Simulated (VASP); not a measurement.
# SiNi (rocksalt type) (Fm-3m) in VASP: single point with PBEsol

Aim: the single point of SiNi (rocksalt type) with PBEsol.

Program: VASP 6.6.1. These are calculated values, not measurements. Logs are shortened: lines on timing, memory, paths and dates and some standing lists are left out, and cuts for length are marked.

### 1 The cell of the first run

It takes space group Fm-3m (No. 225, cubic). The conventional cell has a = 4.684 Å, b = 4.684 Å, c = 4.684 Å, α = 90.00°, β = 90.00°, γ = 90.00°. Within 3.1 Å of Ni (site symmetry m-3m) lie 6 Si at 2.34 Å. Within 3.1 Å of Si (site symmetry m-3m) lie 6 Ni at 2.34 Å.

### 2 Single point, PBEsol (12.84 Å³/atom)

Input file INCAR:

```
ALGO = Normal ; EDIFF = 1E-6
ENCUT = 600 ; GGA = PS
GGA_COMPAT = False ; ISIF = 2
ISMEAR = -1 ; LASPH = True
LCHARG = False ; LREAL = False
LWAVE = False ; NBANDS = 14
NELM = 120 ; PREC = Accurate
SIGMA = 0.08
```

Input file KPOINTS:

```
k-points
0
Gamma
  14 14 14
```

Input file POSCAR:

```
SiNi
1.0
    0.0000000000      2.3418742327      2.3418742327
    2.3418742327      0.0000000000      2.3418742327
    2.3418742327      2.3418742327      0.0000000000
Ni Si
1 1
Direct
    0.0000000000      0.0000000000      0.0000000000
    0.5000000000      0.5000000000      0.5000000000
```

Potentials or basis: VASP PAW PBE potentials, release 64 (Ni, Si).

Run with:

```bash
$ cat potpaw_PBE.64/Ni/POTCAR potpaw_PBE.64/Si/POTCAR > POTCAR
$ mpirun -np 1 vasp_std > vasp.out
```

OUTCAR:

```text
EDIFF = 1E-6
   ENCUT = 600
   GGA = PS
   ISIF = 2
   ISMEAR = -1
   LASPH = True
   LREAL = False
   NELM = 120
   PREC = Accurate

 ion  position               nearest neighbor table
   1  0.000  0.000  0.000-   2 2.34   2 2.34   2 2.34   2 2.34   2 2.34   2 2.34
   2  0.500  0.500  0.500-   1 2.34   1 2.34   1 2.34   1 2.34   1 2.34   1 2.34

  LATTYP: Found a face centered cubic cell.
 ALAT       =     4.6837484654

  Lattice vectors:

 A1 = (   0.0000000000,   2.3418742327,   2.3418742327)
 A2 = (   2.3418742327,   0.0000000000,   2.3418742327)
 A3 = (   2.3418742327,   2.3418742327,   0.0000000000)

Analysis of symmetry for initial positions (statically):
=====================================================================
 Subroutine PRICEL returns:
 Original cell was already a primitive cell.

 Routine SETGRP: Setting up the symmetry group for a
 face centered cubic supercell.

 Subroutine GETGRP returns: Found 48 space group operations
 (whereof 48 operations were pure point group operations)
 out of a pool of 48 trial point group operations.

The static configuration has the point symmetry O_h .

Analysis of symmetry for dynamics (positions and initial velocities):
=====================================================================
 Subroutine PRICEL returns:
 Original cell was already a primitive cell.

 Routine SETGRP: Setting up the symmetry group for a
 face centered cubic supercell.

 Subroutine GETGRP returns: Found 48 space group operations
 (whereof 48 operations were pure point group operations)
 out of a pool of 48 trial point group operations.

The dynamic configuration has the point symmetry O_h .

 Subroutine INISYM returns: Found 48 space group operations
 (whereof 48 operations are pure point group operations),
 and found     1 'primitive' translations

----------------------------------------------------------------------------------------

                                     Primitive cell

  volume of cell :      25.6874

  direct lattice vectors                    reciprocal lattice vectors
     0.000000000  2.341874233  2.341874233    -0.213504207  0.213504207  0.213504207
     2.341874233  0.000000000  2.341874233     0.213504207 -0.213504207  0.213504207
     2.341874233  2.341874233  0.000000000     0.213504207  0.213504207 -0.213504207

  length of vectors
     3.311910301  3.311910301  3.311910301     0.369800133  0.369800133  0.369800133

  position of ions in fractional coordinates (direct lattice)
     0.000000000  0.000000000  0.000000000
     0.500000000  0.500000000  0.500000000

  ion indices of the primitive-cell ions
   primitive index   ion index
                 1           1
                 2           2

----------------------------------------------------------------------------------------

 KPOINTS: k-points

Automatic generation of k-mesh.
 Grid dimensions read from file:
 generate k-points for:   14   14   14

 Generating k-lattice:

  Cartesian coordinates                     Fractional coordinates (reciprocal lattice)
    -0.015250300  0.015250300  0.015250300     0.071428571  0.000000000  0.000000000
     0.015250300 -0.015250300  0.015250300     0.000000000  0.071428571  0.000000000
     0.015250300  0.015250300 -0.015250300     0.000000000  0.000000000  0.071428571

  Length of vectors
     0.026414295  0.026414295  0.026414295

  Shift w.r.t. Gamma in fractional coordinates (k-lattice)
     0.000000000  0.000000000  0.000000000

 Subroutine IBZKPT returns following result:
 ===========================================

 Found    104 irreducible k-points:

 Following reciprocal coordinates:
            Coordinates               Weight
  0.000000  0.000000  0.000000      1.000000
  0.071429  0.000000  0.000000      8.000000
  0.142857  0.000000  0.000000      8.000000
  0.214286  0.000000  0.000000      8.000000
  0.285714  0.000000  0.000000      8.000000
  0.357143  0.000000  0.000000      8.000000
[... 16 lines left out ...]
  0.214286  0.142857  0.000000     24.000000
  0.285714  0.142857  0.000000     24.000000
 [... further k-points ...]
   k-points           NKPTS =    104   k-points in BZ     NKDIM =    104   number of bands    NBANDS=     14
   number of dos      NEDOS =    301   number of ions     NIONS =      2
   total plane-waves  NPLWV =  21952
   dimension x,y,z NGX =    28 NGY =   28 NGZ =   28
   dimension x,y,z NGXF=    56 NGYF=   56 NGZF=   56
   ions per type =               1   1
   NGX,Y,Z   is equivalent  to a cutoff of  14.05, 14.05, 14.05 a.u.
   NGXF,Y,Z  is equivalent  to a cutoff of  28.11, 28.11, 28.11 a.u.
 SYSTEM =  unknown system
   PREC   = accura    normal or accurate (medium, high low for compatibility)
   ISTART =      0    job   : 0-new  1-cont  2-samecut
   ICHARG =      2    charge: 1-file 2-atom 10-const
   ISPIN  =      1    spin polarized calculation?
   LNONCOLLINEAR =      F non collinear calculations
   LSORBIT =      F    spin-orbit coupling
   LASPH  =      T    aspherical Exc in radial PAW
   ENCUT  =  600.0 eV  44.10 Ry    6.64 a.u.   6.61  6.61  6.61*2*pi/ulx,y,z
   NELM   =    120;   NELMIN=  2; NELMDL= -5     # of ELM steps
   EDIFF  = 0.1E-05   stopping-criterion for ELM
   LREAL  =      F    real-space projection
   EDIFFG = 0.1E-04   stopping-criterion for IOM
   NSW    =      0    number of steps for IOM
   IBRION =     -1    ionic relax: 0-MD 1-quasi-New 2-CG
   NFREE  =      0    steps in history (QN), initial steepest desc. (CG)
   ISIF   =      2    stress and relaxation
   ISYM   =      2    0-nonsym 1-usesym 2-fastsym
   POTIM  = 0.5000    time-step for ionic-motion
   TEBEG  =    0.0;   TEEND  =   0.0 temperature during run
   PSTRESS=    0.0 pullay stress
   NELECT =      14.0000    total number of electrons
   NUPDOWN=      -1.0000    fix difference up-down
   EMIN   =  10.00;   EMAX   =-10.00  energy-range for DOS
   EFERMI =   0.00;   METHOD = LEGACY
   ISMEAR =    -1;   SIGMA  =   0.08  broadening in eV -4-tet -1-fermi 0-gaus
   EFERMI_NEDOS =   21; number of points for ismear=-14 and -15
   IALGO  =     38    algorithm
   IMIX   =      4    mixing-type and parameters
     AMIX     =   0.40;   BMIX     =  1.00
     AMIX_MAG =   1.60;   BMIX_MAG =  1.00
  volume/ion in A,a.u.               =      12.84        86.67
  Fermi-wavevector in a.u.,A,eV,Ry     =   1.337244  2.527024 24.330225  1.788221
  Thomas-Fermi vector in A             =   2.465808
   LORBIT       =      0    0 simple, 1 ext, 2 COOP (PROOUT), +10 PAW based schemes
   GGA     = PS    functional components
   LHFCALC =     F    Hartree Fock is set to
   AEXX    =    0.0000 exact exchange contribution
   IVDW    =     0    specifies the selected vdW correction
   LEPSILON=     F    determine dielectric tensor
   LRPA    =     F    only Hartree local field effects (RPA)
 non-spin polarized calculation
  energy-cutoff  :      600.00
  volume of cell :       25.69
 maximum number of plane-waves:       882
   NGX = 13   NGY = 13   NGZ = 13

 number of electron      14.0000007 magnetization

 Free energy of the ion-electron system (eV)
  ---------------------------------------------------
  ext. energy  EPLUGINS =         0.00000000
  ---------------------------------------------------
  free energy    TOTEN  =       -11.97112157 eV

  energy without entropy =      -11.94556543  energy(sigma->0) =      -11.95834350

 E-fermi :   9.3866     XC(G=0): -12.0325

 val. band max:        9.3779354108   @ k =   0.5000   0.3571   0.0000
 cond. band min:       9.4142364852   @ k =  -0.3571   0.4286   0.1429
 fundamental gap:      0.0363010744
 Fermi energy:         9.3865660393

 k-point     1 :       0.0000    0.0000    0.0000
  band No.  band energies     occupation
      1      -2.9010      2.00000
      2       6.7738      2.00000
      3       6.7738      2.00000
      4       6.7738      2.00000
      5       6.7782      2.00000
      6       6.7782      2.00000
      7      13.5639      0.00000
      8      13.5639      0.00000
      9      13.5639      0.00000
     10      19.5897      0.00000
     11      19.5897      0.00000
     12      19.5897      0.00000
     13      21.3021      0.00000
     14      22.3722      0.00000

 k-point     2 :       0.0714    0.0000    0.0000
  band No.  band energies     occupation
      1      -2.7984      2.00000
      2       6.7180      2.00000
      3       6.7273      2.00000
      4       6.7274      2.00000
      5       6.8088      2.00000
      6       6.8088      2.00000
      7      13.0280      0.00000
      8      13.6093      0.00000
      9      13.6093      0.00000
     10      19.0632      0.00000
     11      19.6804      0.00000
     12      19.6804      0.00000
     13      22.1449      0.00000
     14      22.7784      0.00000

 k-point     3 :       0.1429    0.0000    0.0000
  band No.  band energies     occupation
      1      -2.4922      2.00000
      2       6.5354      2.00000
      3       6.5921      2.00000
      4       6.5921      2.00000
      5       6.9068      2.00000
      6       6.9068      2.00000
      7      11.7870      0.00000
      8      13.7367      0.00000
      9      13.7367      0.00000
     10      18.3321      0.00000
     11      19.7477      0.00000
     12      19.7477      0.00000
     13      21.6661      0.00000
     14      21.6661      0.00000
[... 324 lines left out ...]
 k-point    23 :       0.2143    0.1429    0.0000
  band No.  band energies     occupation
      1      -1.9933      2.00000
      2       6.1264      2.00000
      3       6.4456      2.00000
      4       6.7142      2.00000
      5       6.9090      2.00000
      6       7.0104      2.00000
      7      11.5496      0.00000
      8      12.3584      0.00000
      9      13.6016      0.00000
     10      17.2768      0.00000
     11      17.5346      0.00000
     12      20.7124      0.00000
     13      20.8576      0.00000
     14      24.0115      0.00000

 k-point    24 :       0.2857    0.1429    0.0000
  band No.  band energies     occupation
      1      -1.4356      2.00000
      2       5.7966      2.00000
      3       6.1962      2.00000
      4       6.5401      2.00000
      5       7.0459      2.00000
      6       7.2046      2.00000
      7      10.2044      0.00007
      8      12.2289      0.00000
      9      13.9168      0.00000
     10      16.1716      0.00000
     11      17.7674      0.00000
     12      20.6321      0.00000
     13      20.6460      0.00000
     14      24.1178      0.00000

 [... further k-points ...]

------------------------ aborting loop because EDIFF is reached ----------------------------------------

  FORCE on cell =-STRESS in cart. coord.  units (eV):
  Direction    XX          YY          ZZ          XY          YZ          ZX
  --------------------------------------------------------------------------------------
  -------------------------------------------------------------------------------------
  Total        0.0265649      0.0265649      0.0265649      0.0000000      0.0000000     -0.0000000
  in kB        1.6569071      1.6569071      1.6569071      0.0000000      0.0000000     -0.0000000
  external PRESSURE =       1.6569071 kB  Pullay stress =       0.0000000 kB

 VOLUME and BASIS-vectors are now :
 -----------------------------------------------------------------------------
  energy-cutoff  :      600.00
  volume of cell :       25.69
      direct lattice vectors                 reciprocal lattice vectors
     0.000000000  2.341874233  2.341874233    -0.213504207  0.213504207  0.213504207
     2.341874233  0.000000000  2.341874233     0.213504207 -0.213504207  0.213504207
     2.341874233  2.341874233  0.000000000     0.213504207  0.213504207 -0.213504207

 POSITION                                       TOTAL-FORCE (eV/Angst)
 -----------------------------------------------------------------------------------
      0.00000      0.00000      0.00000         0.000000      0.000000     -0.000000
      2.34187      2.34187      2.34187         0.000000      0.000000      0.000000
 -----------------------------------------------------------------------------------
    total drift:                               -0.000000     -0.000000      0.000000

  FREE ENERGIE OF THE ION-ELECTRON SYSTEM (eV)
  ---------------------------------------------------
  free  energy   TOTEN  =       -11.9711215749 eV

  energy  without entropy=      -11.9455654272  energy(sigma->0) =      -11.95834350
```

Run time: 42 s. Hardware: 1 thread of Intel Xeon 8481C, shared host; peak memory 0.19 GiB.

Results:

| Quantity | Value |
| --- | --- |
| Free energy | -11.9711 eV |
| Pressure | 0.2 GPa |
| Band gap on the k mesh | zero (bands 7 and 8 overlap by 5.09 eV) |

Caveat: the PAW data sets were made with another functional, which shifts forces and pressure a little. Spin polarisation is off, so any magnetic state and its effect on volume and gap are missing.

The gap in the log of VASP goes by the Fermi energy; the results here count the filled bands.